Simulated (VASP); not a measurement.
# Ga2O3 (C2/m) in VASP: single point with r2SCAN

Aim: the single point of Ga2O3 with r2SCAN.

Everything below comes from runs of VASP 6.6.1. Logs are shortened: lines on timing, memory, paths and dates and some standing lists are left out, and cuts for length are marked.

## Step 1: The cell of the first run

Symmetry: C2/m, No. 12, monoclinic system. Conventional cell: a = 12.214 Å, b = 3.037 Å, c = 5.798 Å, α = 90.00°, β = 103.83°, γ = 90.00°. Within 2.4 Å of Ga (site symmetry m) lie 4 O at 1.83 to 1.86 Å. Within 2.6 Å of Ga (site symmetry m) lie 6 O at 1.93 to 2.07 Å. Within 2.4 Å of O (site symmetry m) lie 3 Ga at 1.83 to 1.94 Å. O (site symmetry m) has 4 Ga at 1.86 to 2.07 Å within 2.5 Å. O (site symmetry m) has 3 Ga at 1.84 to 1.93 Å within 2.4 Å.

## Step 2: Single point, r2SCAN

POSCAR

```
Ga2O3
1.0
    6.1070000000     -1.5185500000      0.0000000000
    6.1070000000      1.5185500000      0.0000000000
   -1.3859888959      0.0000000000      5.6300087380
Ga O
4 6
Direct
    0.0907044884      0.0907044884      0.7949694391
    0.9092955116      0.9092955116      0.2050305609
    0.6588387371      0.6588387371      0.3143248589
    0.3411612629      0.3411612629      0.6856751411
    0.1648873590      0.1648873590      0.1092352225
    0.8351126410      0.8351126410      0.8907647775
    0.1731309571      0.1731309571      0.5629576350
    0.8268690429      0.8268690429      0.4370423650
    0.4962597101      0.4962597101      0.2557850722
    0.5037402899      0.5037402899      0.7442149278
```

INCAR.step1

```
ALGO     = Normal         # electronic algorithm
EDIFF    = 1E-4           # SCF threshold, eV
ENCUT    = 520            # plane-wave cutoff, eV
GGA      = PE             # functional
ISMEAR   = 0              # smearing method
LASPH    = True           # aspherical terms in the spheres
LCHARG   = False          # write CHGCAR
LREAL    = False          # projectors in reciprocal space
LWAVE    = True           # write WAVECAR
NBANDS   = 55             # bands
NELM     = 80             # most SCF steps
PREC     = Accurate       # precision mode
SIGMA    = 0.01           # smearing width, eV
```

INCAR.step2

```
ALGO     = Normal         # electronic algorithm
EDIFF    = 1E-6           # SCF threshold, eV
ENCUT    = 520            # plane-wave cutoff, eV
ISIF     = 2              # what is computed and relaxed
ISMEAR   = 0              # smearing method
ISTART   = 1            
LASPH    = True           # aspherical terms in the spheres
LCHARG   = True           # write CHGCAR
LELF     = True           # ELF
LMIXTAU  = True         
LREAL    = False          # projectors in reciprocal space
LVHAR    = True         
LWAVE    = False          # write WAVECAR
METAGGA  = R2SCAN         # meta-GGA
NBANDS   = 55             # bands
NELM     = 80             # most SCF steps
PREC     = Accurate       # precision mode
SIGMA    = 0.01           # smearing width, eV
```

KPOINTS

```
k-points
0
Gamma
  5 5 3
```

Potentials or basis: VASP PAW PBE potentials, release 64 (Ga_d, O).

Run with:

```sh
cat potpaw_PBE.64/Ga_d/POTCAR potpaw_PBE.64/O/POTCAR > POTCAR
cp INCAR.step1 INCAR
mpirun -np 1 vasp_std > vasp.out
cp INCAR.step2 INCAR
mpirun -np 1 vasp_std > vasp.out
```

OUTCAR:

```text
EDIFF = 1E-6
   ENCUT = 520
   ISIF = 2
   ISMEAR = 0
   ISTART = 1
   LASPH = True
   LREAL = False
   METAGGA = R2SCAN
   NELM = 80
   PREC = Accurate

 ion  position               nearest neighbor table
   1  0.091  0.091  0.795-   5 1.83  10 1.84  10 1.84   7 1.86
   2  0.909  0.909  0.205-   6 1.83   9 1.84   9 1.84   8 1.86
   3  0.659  0.659  0.314-   9 1.93   5 1.94   5 1.94   8 2.01   7 2.07   7 2.07
   4  0.341  0.341  0.686-  10 1.93   6 1.94   6 1.94   7 2.01   8 2.07   8 2.07
   5  0.165  0.165  0.109-   1 1.83   3 1.94   3 1.94
   6  0.835  0.835  0.891-   2 1.83   4 1.94   4 1.94
   7  0.173  0.173  0.563-   1 1.86   4 2.01   3 2.07   3 2.07
   8  0.827  0.827  0.437-   2 1.86   3 2.01   4 2.07   4 2.07
   9  0.496  0.496  0.256-   2 1.84   2 1.84   3 1.93
  10  0.504  0.504  0.744-   1 1.84   1 1.84   4 1.93

  LATTYP: Found a base centered monoclinic cell.
 ALAT       =    12.2140000000
 B/A-ratio  =     0.2486572785
 C/A-ratio  =     0.4747093499
 COS(beta)  =    -0.2390419096

  Lattice vectors:

 A1 = (   6.1070000000,  -1.5185500000,   0.0000000000)
 A2 = (   6.1070000000,   1.5185500000,   0.0000000000)
 A3 = (  -1.3859888959,   0.0000000000,   5.6300087380)

Analysis of symmetry for initial positions (statically):
=====================================================================
 Subroutine PRICEL returns:
 Original cell was already a primitive cell.

 Routine SETGRP: Setting up the symmetry group for a
 base centered monoclinic supercell.

 Subroutine GETGRP returns: Found  4 space group operations
 (whereof  4 operations were pure point group operations)
 out of a pool of  4 trial point group operations.

The static configuration has the point symmetry C_2h.

Analysis of symmetry for dynamics (positions and initial velocities):
=====================================================================
 Subroutine PRICEL returns:
 Original cell was already a primitive cell.

 Routine SETGRP: Setting up the symmetry group for a
 base centered monoclinic supercell.

 Subroutine GETGRP returns: Found  4 space group operations
 (whereof  4 operations were pure point group operations)
 out of a pool of  4 trial point group operations.

The dynamic configuration has the point symmetry C_2h.

 Subroutine INISYM returns: Found  4 space group operations
 (whereof  4 operations are pure point group operations),
 and found     1 'primitive' translations

----------------------------------------------------------------------------------------

                                     Primitive cell

  volume of cell :     104.4230

  direct lattice vectors                    reciprocal lattice vectors
     6.107000000 -1.518550000  0.000000000     0.081873260 -0.329261467  0.020155462
     6.107000000  1.518550000  0.000000000     0.081873260  0.329261467  0.020155462
    -1.385988896  0.000000000  5.630008738     0.000000000  0.000000000  0.177619618

  length of vectors
     6.292967750  6.292967750  5.798100000     0.339886138  0.339886138  0.177619618

  position of ions in fractional coordinates (direct lattice)
     0.090704488  0.090704488  0.794969439
     0.909295512  0.909295512  0.205030561
     0.658838737  0.658838737  0.314324859
     0.341161263  0.341161263  0.685675141
     0.164887359  0.164887359  0.109235222
     0.835112641  0.835112641  0.890764778
     0.173130957  0.173130957  0.562957635
     0.826869043  0.826869043  0.437042365
     0.496259710  0.496259710  0.255785072
     0.503740290  0.503740290  0.744214928

  ion indices of the primitive-cell ions
   primitive index   ion index
                 1           1
                 2           2
                 3           3
                 4           4
                 5           5
                 6           6
                 7           7
                 8           8
                 9           9
                10          10

----------------------------------------------------------------------------------------

 KPOINTS: k-points

Automatic generation of k-mesh.
 Grid dimensions read from file:
 generate k-points for:    5    5    3

 Generating k-lattice:

  Cartesian coordinates                     Fractional coordinates (reciprocal lattice)
     0.016374652 -0.065852293  0.004031092     0.200000000 -0.000000000  0.000000000
     0.016374652  0.065852293  0.004031092    -0.000000000  0.200000000  0.000000000
     0.000000000  0.000000000  0.059206539     0.000000000  0.000000000  0.333333333

  Length of vectors
     0.067977228  0.067977228  0.059206539

  Shift w.r.t. Gamma in fractional coordinates (k-lattice)
     0.000000000  0.000000000  0.000000000

 Subroutine IBZKPT returns following result:
 ===========================================

 Found     24 irreducible k-points:

 Following reciprocal coordinates:
            Coordinates               Weight
  0.000000  0.000000  0.000000      1.000000
  0.200000 -0.000000 -0.000000      4.000000
  0.400000 -0.000000 -0.000000      4.000000
  0.200000  0.200000 -0.000000      2.000000
  0.400000  0.200000 -0.000000      4.000000
 -0.400000  0.200000  0.000000      4.000000
[... 16 lines left out ...]
 -0.200000 -0.400000  0.333333      4.000000
 -0.200000 -0.200000  0.333333      2.000000
   k-points           NKPTS =     24   k-points in BZ     NKDIM =     24   number of bands    NBANDS=     55
   number of dos      NEDOS =    301   number of ions     NIONS =     10
   total plane-waves  NPLWV = 110592
   dimension x,y,z NGX =    48 NGY =   48 NGZ =   48
   dimension x,y,z NGXF=    96 NGYF=   96 NGZF=   96
   ions per type =               4   6
   NGX,Y,Z   is equivalent  to a cutoff of  12.68, 12.68, 13.76 a.u.
   NGXF,Y,Z  is equivalent  to a cutoff of  25.36, 25.36, 27.53 a.u.
 SYSTEM =  unknown system
   PREC   = accura    normal or accurate (medium, high low for compatibility)
   ISTART =      1    job   : 0-new  1-cont  2-samecut
   ICHARG =      0    charge: 1-file 2-atom 10-const
   ISPIN  =      1    spin polarized calculation?
   LNONCOLLINEAR =      F non collinear calculations
   LSORBIT =      F    spin-orbit coupling
   LASPH  =      T    aspherical Exc in radial PAW
   ENCUT  =  520.0 eV  38.22 Ry    6.18 a.u.  11.70 11.70 10.78*2*pi/ulx,y,z
   NELM   =     80;   NELMIN=  2; NELMDL=  0     # of ELM steps
   EDIFF  = 0.1E-05   stopping-criterion for ELM
   LREAL  =      F    real-space projection
   EDIFFG = 0.1E-04   stopping-criterion for IOM
   NSW    =      0    number of steps for IOM
   IBRION =     -1    ionic relax: 0-MD 1-quasi-New 2-CG
   NFREE  =      0    steps in history (QN), initial steepest desc. (CG)
   ISIF   =      2    stress and relaxation
   ISYM   =      2    0-nonsym 1-usesym 2-fastsym
   POTIM  = 0.5000    time-step for ionic-motion
   TEBEG  =    0.0;   TEEND  =   0.0 temperature during run
   PSTRESS=    0.0 pullay stress
   NELECT =      88.0000    total number of electrons
   NUPDOWN=      -1.0000    fix difference up-down
   EMIN   =  10.00;   EMAX   =-10.00  energy-range for DOS
   EFERMI =   0.00;   METHOD = LEGACY
   ISMEAR =     0;   SIGMA  =   0.01  broadening in eV -4-tet -1-fermi 0-gaus
   EFERMI_NEDOS =   21; number of points for ismear=-14 and -15
   IALGO  =     38    algorithm
   IMIX   =      4    mixing-type and parameters
     AMIX     =   0.40;   BMIX     =  1.00
     AMIX_MAG =   1.60;   BMIX_MAG =  1.00
  volume/ion in A,a.u.               =      10.44        70.47
  Fermi-wavevector in a.u.,A,eV,Ry     =   1.546335  2.922150 32.533613  2.391153
  Thomas-Fermi vector in A             =   2.651586
   LORBIT       =      0    0 simple, 1 ext, 2 COOP (PROOUT), +10 PAW based schemes
   METAGGA = R2SCAN    functional components
   LHFCALC =     F    Hartree Fock is set to
   AEXX    =    0.0000 exact exchange contribution
   IVDW    =     0    specifies the selected vdW correction
   LEPSILON=     F    determine dielectric tensor
   LRPA    =     F    only Hartree local field effects (RPA)
 non-spin polarized calculation
 Gauss-broadening in eV      SIGMA  =   0.01
  energy-cutoff  :      520.00
  volume of cell :      104.42
 maximum number of plane-waves:      2840
   NGX = 23   NGY = 23   NGZ = 21

 number of electron      88.0000020 magnetization

 Free energy of the ion-electron system (eV)
  ---------------------------------------------------
  ext. energy  EPLUGINS =         0.00000000
  ---------------------------------------------------
  free energy    TOTEN  =      -102.42943366 eV

  energy without entropy =     -102.42943366  energy(sigma->0) =     -102.42943366

 E-fermi :   3.5556     XC(G=0): -12.5512

 val. band max:        3.4360138295   @ k =   0.0000   0.0000   0.0000
 cond. band min:       6.5184879589   @ k =   0.0000   0.0000   0.0000
 fundamental gap:      3.0824741294
 Fermi energy:         3.5555943266

 k-point     1 :       0.0000    0.0000    0.0000
  band No.  band energies     occupation
      1     -16.4056      2.00000
      2     -15.2368      2.00000
      3     -15.2215      2.00000
      4     -15.0936      2.00000
      5     -14.6470      2.00000
      6     -14.6201      2.00000
[... 47 lines left out ...]
     54      16.7951      0.00000
     55      17.1160      0.00000

 k-point     2 :       0.2000   -0.0000   -0.0000
  band No.  band energies     occupation
      1     -16.1132      2.00000
      2     -15.2067      2.00000
      3     -15.1294      2.00000
      4     -14.9482      2.00000
      5     -14.6393      2.00000
      6     -14.6136      2.00000
[... 47 lines left out ...]
     54      15.3096      0.00000
     55      15.6288      0.00000

 k-point     3 :       0.4000   -0.0000   -0.0000
  band No.  band energies     occupation
      1     -15.4724      2.00000
      2     -15.1083      2.00000
      3     -14.9984      2.00000
      4     -14.8978      2.00000
      5     -14.6034      2.00000
      6     -14.5980      2.00000
[... 1152 lines left out ...]
 k-point    23 :      -0.2000   -0.4000    0.3333
  band No.  band energies     occupation
      1     -15.9168      2.00000
      2     -15.2955      2.00000
      3     -15.2542      2.00000
      4     -14.8879      2.00000
      5     -14.8093      2.00000
      6     -14.5432      2.00000
[... 47 lines left out ...]
     54      15.7451      0.00000
     55      16.0535      0.00000

 k-point    24 :      -0.2000   -0.2000    0.3333
  band No.  band energies     occupation
      1     -16.2176      2.00000
      2     -15.4348      2.00000
      3     -15.3082      2.00000
      4     -15.0123      2.00000
      5     -14.7796      2.00000
      6     -14.5377      2.00000
[... 47 lines left out ...]
     54      16.6717      0.00000
     55      17.1804      0.00000

------------------------ aborting loop because EDIFF is reached ----------------------------------------

  FORCE on cell =-STRESS in cart. coord.  units (eV):
  Direction    XX          YY          ZZ          XY          YZ          ZX
  --------------------------------------------------------------------------------------
  -------------------------------------------------------------------------------------
  Total        1.8626787      1.9022300      1.9490331      0.0000000      0.0000000      0.0401645
  in kB       28.5793574     29.1861982     29.9043056      0.0000000      0.0000000      0.6162492
  external PRESSURE =      29.2232871 kB  Pullay stress =       0.0000000 kB

 VOLUME and BASIS-vectors are now :
 -----------------------------------------------------------------------------
  energy-cutoff  :      520.00
  volume of cell :      104.42
      direct lattice vectors                 reciprocal lattice vectors
     6.107000000 -1.518550000  0.000000000     0.081873260 -0.329261467  0.020155462
     6.107000000  1.518550000  0.000000000     0.081873260  0.329261467  0.020155462
    -1.385988896  0.000000000  5.630008738     0.000000000  0.000000000  0.177619618

 POSITION                                       TOTAL-FORCE (eV/Angst)
 -----------------------------------------------------------------------------------
      0.00605      0.00000      4.47568         0.019903      0.000000     -0.002660
     10.82197      0.00000      1.15432        -0.019903      0.000000      0.002660
      7.61141      0.00000      1.76965        -0.008456      0.000000      0.043770
      3.21661      0.00000      3.86036         0.008456      0.000000     -0.043770
      1.86254      0.00000      0.61500         0.063728      0.000000      0.035141
      8.96548      0.00000      5.01501        -0.063728      0.000000     -0.035141
      1.33437      0.00000      3.16946         0.029117      0.000000     -0.055415
      9.49364      0.00000      2.46055        -0.029117      0.000000      0.055415
      5.70680      0.00000      1.44007         0.076463      0.000000      0.028637
      5.12121      0.00000      4.18994        -0.076463      0.000000     -0.028637
 -----------------------------------------------------------------------------------
    total drift:                                0.000000     -0.000000      0.000000

  FREE ENERGIE OF THE ION-ELECTRON SYSTEM (eV)
  ---------------------------------------------------
  free  energy   TOTEN  =      -102.4294336642 eV

  energy  without entropy=     -102.4294336642  energy(sigma->0) =     -102.42943366
```

Wall time 16 min (1 thread of AMD EPYC 7R13 (Zen 3), shared host); peak memory 0.38 GiB.

What came out:

```
Free energy            : -102.4294 eV
Pressure               : 2.9 GPa
Largest force          : 0.082 eV/Å
Band gap on the k mesh : 3.08 eV
```

Forces in eV/Å, atoms in the order of the input:
```
Ga   0.020  0.000 -0.003
Ga  -0.020  0.000  0.003
Ga  -0.008  0.000  0.044
Ga   0.008  0.000 -0.044
O    0.064  0.000  0.035
O   -0.064  0.000 -0.035
O    0.029  0.000 -0.055
O   -0.029  0.000  0.055
O    0.076  0.000  0.029
O   -0.076  0.000 -0.029
```

Levels at points of the mesh, in eV from the valence-band top:
| k point | band 42 | band 43 | band 44 | band 45 | band 46 | band 47 |
| --- | --- | --- | --- | --- | --- | --- |
| (0.00, 0.00, 0.00) | -0.46 | -0.25 | 0.00 | 3.08 | 6.44 | 7.48 |

Caveat: the k points lie up to 0.43 Å⁻¹ apart; the PAW data sets were made with another functional, which shifts forces and pressure a little. r2SCAN opens gaps a little over a GGA but as a rule still falls short of measured ones.
